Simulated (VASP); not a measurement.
# PbS2 (fluorite type) (Fm-3m) in VASP: notebook

Runs on PbS2 (fluorite type). Level: PBE. Tasks: single point, relaxation of cell and atoms.

All numbers are computed with VASP 6.6.1; they aren't measurements. Logs are shortened: lines on timing, memory, paths and dates and some standing lists are left out, and cuts for length are marked.

## (1) The cell of the first run

The structure is cubic, space group Fm-3m (No. 225). The conventional cell has a = 6.789 Å, b = 6.789 Å, c = 6.789 Å, α = 90.00°, β = 90.00°, γ = 90.00°. Pb (site symmetry m-3m) has 8 S at 2.94 Å within 3.9 Å. Within 3.9 Å of S (site symmetry -43m) lie 4 Pb at 2.94 Å and 6 S at 3.39 Å.

## (2) Single point, PBE

File INCAR:

```
SYSTEM = PbS2
ALGO = Normal
EDIFF = 1E-6
ENCUT = 520
GGA = PE
ISIF = 2
ISMEAR = -1
LASPH = .True.
LCHARG = .True.
LELF = .True.
LREAL = .False.
LVHAR = .True.
LWAVE = .False.
NBANDS = 20
NELM = 100
PREC = Accurate
SIGMA = 0.03
```

File KPOINTS:

```
k-points
0
Gamma
  9 9 9
  0 0 0
```

File POSCAR:

```
PbS2
1.0
    0.0000000000      3.3944087454      3.3944087454
    3.3944087454      0.0000000000      3.3944087454
    3.3944087454      3.3944087454      0.0000000000
Pb S
1 2
Direct
    0.0000000000      0.0000000000      0.0000000000
    0.2500000000      0.2500000000      0.2500000000
    0.7500000000      0.7500000000      0.7500000000
```

Potentials or basis: VASP PAW PBE potentials, release 64 (Pb_d, S).

The run is started by

```
$ cat potpaw_PBE.64/Pb_d/POTCAR potpaw_PBE.64/S/POTCAR > POTCAR
$ mpirun -np 1 vasp_std > vasp.out
```

OUTCAR:

```text
SYSTEM = PbS2
   EDIFF = 1E-6
   ENCUT = 520
   GGA = PE
   ISIF = 2
   ISMEAR = -1
   LASPH = .True.
   LREAL = .False.
   NELM = 100
   PREC = Accurate

 ion  position               nearest neighbor table
   1  0.000  0.000  0.000-   3 2.94   3 2.94   3 2.94   2 2.94   3 2.94   2 2.94   2 2.94   2 2.94

   2  0.250  0.250  0.250-   1 2.94   1 2.94   1 2.94   1 2.94
   3  0.750  0.750  0.750-   1 2.94   1 2.94   1 2.94   1 2.94

  LATTYP: Found a face centered cubic cell.
 ALAT       =     6.7888174908

  Lattice vectors:

 A1 = (   0.0000000000,   3.3944087454,   3.3944087454)
 A2 = (   3.3944087454,   0.0000000000,   3.3944087454)
 A3 = (   3.3944087454,   3.3944087454,   0.0000000000)

Analysis of symmetry for initial positions (statically):
=====================================================================
 Subroutine PRICEL returns:
 Original cell was already a primitive cell.

 Routine SETGRP: Setting up the symmetry group for a
 face centered cubic supercell.

 Subroutine GETGRP returns: Found 48 space group operations
 (whereof 48 operations were pure point group operations)
 out of a pool of 48 trial point group operations.

The static configuration has the point symmetry O_h .

Analysis of symmetry for dynamics (positions and initial velocities):
=====================================================================
 Subroutine PRICEL returns:
 Original cell was already a primitive cell.

 Routine SETGRP: Setting up the symmetry group for a
 face centered cubic supercell.

 Subroutine GETGRP returns: Found 48 space group operations
 (whereof 48 operations were pure point group operations)
 out of a pool of 48 trial point group operations.

The dynamic configuration has the point symmetry O_h .

 Subroutine INISYM returns: Found 48 space group operations
 (whereof 48 operations are pure point group operations),
 and found     1 'primitive' translations

----------------------------------------------------------------------------------------

                                     Primitive cell

  volume of cell :      78.2208

  direct lattice vectors                    reciprocal lattice vectors
     0.000000000  3.394408745  3.394408745    -0.147301058  0.147301058  0.147301058
     3.394408745  0.000000000  3.394408745     0.147301058 -0.147301058  0.147301058
     3.394408745  3.394408745  0.000000000     0.147301058  0.147301058 -0.147301058

  length of vectors
     4.800418884  4.800418884  4.800418884     0.255132917  0.255132917  0.255132917

  position of ions in fractional coordinates (direct lattice)
     0.000000000  0.000000000  0.000000000
     0.250000000  0.250000000  0.250000000
     0.750000000  0.750000000  0.750000000

  ion indices of the primitive-cell ions
   primitive index   ion index
                 1           1
                 2           2
                 3           3

----------------------------------------------------------------------------------------

 KPOINTS: k-points

Automatic generation of k-mesh.
 Grid dimensions read from file:
 generate k-points for:    9    9    9

 Generating k-lattice:

  Cartesian coordinates                     Fractional coordinates (reciprocal lattice)
    -0.016366784  0.016366784  0.016366784     0.111111111  0.000000000  0.000000000
     0.016366784 -0.016366784  0.016366784     0.000000000  0.111111111  0.000000000
     0.016366784  0.016366784 -0.016366784     0.000000000  0.000000000  0.111111111

  Length of vectors
     0.028348102  0.028348102  0.028348102

  Shift w.r.t. Gamma in fractional coordinates (k-lattice)
     0.000000000  0.000000000  0.000000000

 Subroutine IBZKPT returns following result:
 ===========================================

 Found     35 irreducible k-points:

 Following reciprocal coordinates:
            Coordinates               Weight
  0.000000  0.000000  0.000000      1.000000
  0.111111  0.000000  0.000000      8.000000
  0.222222  0.000000  0.000000      8.000000
  0.333333  0.000000  0.000000      8.000000
  0.444444  0.000000  0.000000      8.000000
  0.111111  0.111111  0.000000      6.000000
[... 16 lines left out ...]
 -0.333333  0.333333  0.000000     12.000000
  0.444444  0.444444  0.000000      6.000000
 [... further k-points ...]
   k-points           NKPTS =     35   k-points in BZ     NKDIM =     35   number of bands    NBANDS=     20
   number of dos      NEDOS =    301   number of ions     NIONS =      3
   total plane-waves  NPLWV =  46656
   dimension x,y,z NGX =    36 NGY =   36 NGZ =   36
   dimension x,y,z NGXF=    72 NGYF=   72 NGZF=   72
   ions per type =               1   2
   NGX,Y,Z   is equivalent  to a cutoff of  12.47, 12.47, 12.47 a.u.
   NGXF,Y,Z  is equivalent  to a cutoff of  24.93, 24.93, 24.93 a.u.
 SYSTEM =  PbS2
   PREC   = accura    normal or accurate (medium, high low for compatibility)
   ISTART =      0    job   : 0-new  1-cont  2-samecut
   ICHARG =      2    charge: 1-file 2-atom 10-const
   ISPIN  =      1    spin polarized calculation?
   LNONCOLLINEAR =      F non collinear calculations
   LSORBIT =      F    spin-orbit coupling
   LASPH  =      T    aspherical Exc in radial PAW
   ENCUT  =  520.0 eV  38.22 Ry    6.18 a.u.   8.93  8.93  8.93*2*pi/ulx,y,z
   NELM   =    100;   NELMIN=  2; NELMDL= -5     # of ELM steps
   EDIFF  = 0.1E-05   stopping-criterion for ELM
   LREAL  =      F    real-space projection
   EDIFFG = 0.1E-04   stopping-criterion for IOM
   NSW    =      0    number of steps for IOM
   IBRION =     -1    ionic relax: 0-MD 1-quasi-New 2-CG
   NFREE  =      0    steps in history (QN), initial steepest desc. (CG)
   ISIF   =      2    stress and relaxation
   ISYM   =      2    0-nonsym 1-usesym 2-fastsym
   POTIM  = 0.5000    time-step for ionic-motion
   TEBEG  =    0.0;   TEEND  =   0.0 temperature during run
   PSTRESS=    0.0 pullay stress
   NELECT =      26.0000    total number of electrons
   NUPDOWN=      -1.0000    fix difference up-down
   EMIN   =  10.00;   EMAX   =-10.00  energy-range for DOS
   EFERMI =   0.00;   METHOD = LEGACY
   ISMEAR =    -1;   SIGMA  =   0.03  broadening in eV -4-tet -1-fermi 0-gaus
   EFERMI_NEDOS =   21; number of points for ismear=-14 and -15
   IALGO  =     38    algorithm
   IMIX   =      4    mixing-type and parameters
     AMIX     =   0.40;   BMIX     =  1.00
     AMIX_MAG =   1.60;   BMIX_MAG =  1.00
  volume/ion in A,a.u.               =      26.07       175.95
  Fermi-wavevector in a.u.,A,eV,Ry     =   1.134032  2.143009 17.497468  1.286028
  Thomas-Fermi vector in A             =   2.270735
   LORBIT       =      0    0 simple, 1 ext, 2 COOP (PROOUT), +10 PAW based schemes
   GGA     = PE    functional components
   LHFCALC =     F    Hartree Fock is set to
   AEXX    =    0.0000 exact exchange contribution
   IVDW    =     0    specifies the selected vdW correction
   LEPSILON=     F    determine dielectric tensor
   LRPA    =     F    only Hartree local field effects (RPA)
 non-spin polarized calculation
  energy-cutoff  :      520.00
  volume of cell :       78.22
 maximum number of plane-waves:      2128
   NGX = 17   NGY = 17   NGZ = 17

 number of electron      26.0000007 magnetization

 Free energy of the ion-electron system (eV)
  ---------------------------------------------------
  ext. energy  EPLUGINS =         0.00000000
  ---------------------------------------------------
  free energy    TOTEN  =       -10.92167102 eV

  energy without entropy =      -10.90782928  energy(sigma->0) =      -10.91475015

 E-fermi :   3.8092     XC(G=0):  -9.2349

 val. band max:        3.8035443058   @ k =   0.4444   0.3333   0.0000
 cond. band min:       3.8345960968   @ k =   0.4444   0.3333   0.1111
 fundamental gap:      0.0310517910
 Fermi energy:         3.8091744930

 k-point     1 :       0.0000    0.0000    0.0000
  band No.  band energies     occupation
      1     -12.2350      2.00000
      2     -12.2350      2.00000
      3     -12.2350      2.00000
      4     -12.1887      2.00000
      5     -12.1887      2.00000
      6      -9.3184      2.00000
[... 12 lines left out ...]
     19      10.9928      0.00000
     20      11.3698      0.00000

 k-point     2 :       0.1111    0.0000    0.0000
  band No.  band energies     occupation
      1     -12.2403      2.00000
      2     -12.2333      2.00000
      3     -12.2333      2.00000
      4     -12.1887      2.00000
      5     -12.1887      2.00000
      6      -9.2386      2.00000
[... 12 lines left out ...]
     19      11.2099      0.00000
     20      11.7836      0.00000

 k-point     3 :       0.2222    0.0000    0.0000
  band No.  band energies     occupation
      1     -12.2543      2.00000
      2     -12.2294      2.00000
      3     -12.2294      2.00000
      4     -12.1882      2.00000
      5     -12.1882      2.00000
      6      -9.0023      2.00000
[... 12 lines left out ...]
     19      11.7965      0.00000
     20      12.6496      0.00000

 k-point     4 :       0.3333    0.0000    0.0000
  band No.  band energies     occupation
      1     -12.2715      2.00000
      2     -12.2256      2.00000
      3     -12.2256      2.00000
      4     -12.1868      2.00000
      5     -12.1868      2.00000
      6      -8.6248      2.00000
[... 12 lines left out ...]
     19      12.5306      0.00000
     20      12.5306      0.00000

 k-point     5 :       0.4444    0.0000    0.0000
  band No.  band energies     occupation
      1     -12.2832      2.00000
      2     -12.2236      2.00000
      3     -12.2236      2.00000
      4     -12.1855      2.00000
      5     -12.1855      2.00000
      6      -8.1499      2.00000
[... 12 lines left out ...]
     19      12.7896      0.00000
     20      12.7896      0.00000
[... 353 lines left out ...]
      6      -8.2446      2.00000
[... 12 lines left out ...]
     19      12.0418      0.00000
     20      13.8354      0.00000

 k-point    22 :      -0.4444    0.3333    0.0000
  band No.  band energies     occupation
      1     -12.2891      2.00000
      2     -12.2279      2.00000
      3     -12.2106      2.00000
      4     -12.1941      2.00000
      5     -12.1830      2.00000
      6      -7.9548      2.00000
[... 12 lines left out ...]
     19      12.7741      0.00000
     20      13.6296      0.00000

 k-point    23 :      -0.3333    0.3333    0.0000
  band No.  band energies     occupation
      1     -12.2705      2.00000
      2     -12.2453      2.00000
      3     -12.2132      2.00000
      4     -12.1914      2.00000
      5     -12.1855      2.00000
      6      -7.7394      2.00000
[... 12 lines left out ...]
     19      13.7531      0.00000
     20      13.7840      0.00000

 k-point    24 :       0.4444    0.4444    0.0000
  band No.  band energies     occupation
      1     -12.3086      2.00000
      2     -12.2076      2.00000
      3     -12.2076      2.00000
      4     -12.1970      2.00000
      5     -12.1806      2.00000
      6      -8.1451      2.00000
[... 12 lines left out ...]
     19      11.9414      0.00000
     20      13.3082      0.00000

 [... further k-points ...]
[... 5 lines left out ...]
  --------------------------------------------------------------------------------------
  -------------------------------------------------------------------------------------
  Total       -0.0184616     -0.0184616     -0.0184616      0.0000000      0.0000000     -0.0000000
  in kB       -0.3781452     -0.3781452     -0.3781452      0.0000000      0.0000000     -0.0000000
  external PRESSURE =      -0.3781452 kB  Pullay stress =       0.0000000 kB

 VOLUME and BASIS-vectors are now :
 -----------------------------------------------------------------------------
  energy-cutoff  :      520.00
  volume of cell :       78.22
      direct lattice vectors                 reciprocal lattice vectors
     0.000000000  3.394408745  3.394408745    -0.147301058  0.147301058  0.147301058
     3.394408745  0.000000000  3.394408745     0.147301058 -0.147301058  0.147301058
     3.394408745  3.394408745  0.000000000     0.147301058  0.147301058 -0.147301058

 POSITION                                       TOTAL-FORCE (eV/Angst)
 -----------------------------------------------------------------------------------
      0.00000      0.00000      0.00000         0.000000      0.000000      0.000000
      1.69720      1.69720      1.69720        -0.000000     -0.000000     -0.000000
      5.09161      5.09161      5.09161         0.000000      0.000000      0.000000
 -----------------------------------------------------------------------------------
    total drift:                               -0.000000      0.000000      0.000000

  FREE ENERGIE OF THE ION-ELECTRON SYSTEM (eV)
  ---------------------------------------------------
  free  energy   TOTEN  =       -10.9216710218 eV

  energy  without entropy=      -10.9078292833  energy(sigma->0) =      -10.91475015
```

Wall time 71 s (1 thread of AMD EPYC 7R43 (Zen 3), shared host); peak memory 0.19 GiB.

What came out:

| Item | Value |
| --- | --- |
| Free energy | -10.9217 eV |
| Pressure | 0.0 GPa |

Caveat: this odd mesh misses L, where the gap lies, so gap, dielectric constants and Born charges aren't listed; spin-orbit coupling is left out, which moves the levels of the heavy elements.

## (3) Relaxation of cell and atoms, PBE

This run uses another cell than the first one, of 20.07 Å³/atom, 0.770 times its volume.

File INCAR:

```
SYSTEM = PbS2
PREC     = Accurate       ! precision mode
ENCUT    = 600            ! plane-wave cutoff, eV
EDIFF    = 1E-6           ! SCF threshold, eV
ISMEAR   = -1             ! smearing method
SIGMA    = 0.03           ! smearing width, eV
LREAL    = .False.        ! projectors in reciprocal space
LASPH    = .True.         ! aspherical terms in the spheres
NELM     = 60             ! most SCF steps
ALGO     = Normal         ! electronic algorithm
ISIF     = 3              ! what is computed and relaxed
LWAVE    = .False.        ! write WAVECAR
LCHARG   = .False.        ! write CHGCAR
GGA      = PE             ! functional
IBRION   = 2              ! ionic algorithm
NSW      = 100            ! ionic steps
EDIFFG   = -0.005         ! ionic threshold
```

File KPOINTS:

```
Automatic mesh
0
Gamma
  9 9 9
  0 0 0
```

File POSCAR:

```
PbS2
1.0
    0.0000000000      3.1110484423      3.1110484423
    3.1110484423      0.0000000000      3.1110484423
    3.1110484423      3.1110484423      0.0000000000
Pb S
1 2
Direct
    0.0000000000      0.0000000000      0.0000000000
    0.2500000000      0.2500000000      0.2500000000
    0.7500000000      0.7500000000      0.7500000000
```

Potentials or basis: VASP PAW PBE potentials, release 64 (Pb_d, S).

The run is started by

```
$ cat potpaw_PBE.64/Pb_d/POTCAR potpaw_PBE.64/S/POTCAR > POTCAR
$ mpirun -np 1 vasp_std > vasp.out
```

It took 2.9 min on 1 thread of AMD EPYC 7R43 (Zen 3), shared host; peak memory 0.2 GiB.

The run converged. Its results:

* Free energy: -10.9165 eV
* Relaxed volume: 26.05 Å³/atom
* Relaxed cell: a = 4.799 Å, b = 4.799 Å, c = 4.799 Å, α = 60.00°, β = 60.00°, γ = 60.00°
* Space group after relaxing (to 0.05 Å): Fm-3m (No. 225)
* Energy gained by relaxing: 309.2 meV/atom
* Ionic steps: 5
* Pressure after relaxing: 0.0 GPa

Step by step:
```csv
step,energy change (eV),largest force (eV/Å),pressure (GPa),volume (Å³)
1,0.0000,0.0000,21.53,60.22
2,-0.8183,0.0000,-3.59,86.93
3,-0.9272,0.0000,0.29,77.63
4,-0.9277,0.0000,-0.04,78.23
5,-0.9277,0.0000,-0.01,78.16
```

Final structure:
```xyz
3
Lattice="0.0000 3.3936 3.3936 3.3936 0.0000 3.3936 3.3936 3.3936 0.0000" Properties=species:S:1:pos:R:3 pbc="T T T"
Pb    0.0000    3.3936    3.3936
S     1.6968    1.6968    1.6968
S     5.0903    5.0903    5.0903
```

Levels at points of the mesh, in eV from the Fermi level:
```csv
k point,band 10,band 11,band 12,band 13,band 14,band 15,band 16,band 17
"(0.00, 0.00, 0.00)",-2.10,-2.10,-0.97,-0.97,-0.97,2.85,2.85,2.85
```

Caveat: this odd mesh misses L, where the gap lies, so gap, dielectric constants and Born charges aren't listed; the volume moved by over 15 % at a fixed basis, so the end points are rough; spin-orbit coupling is left out, which moves the levels of the heavy elements.
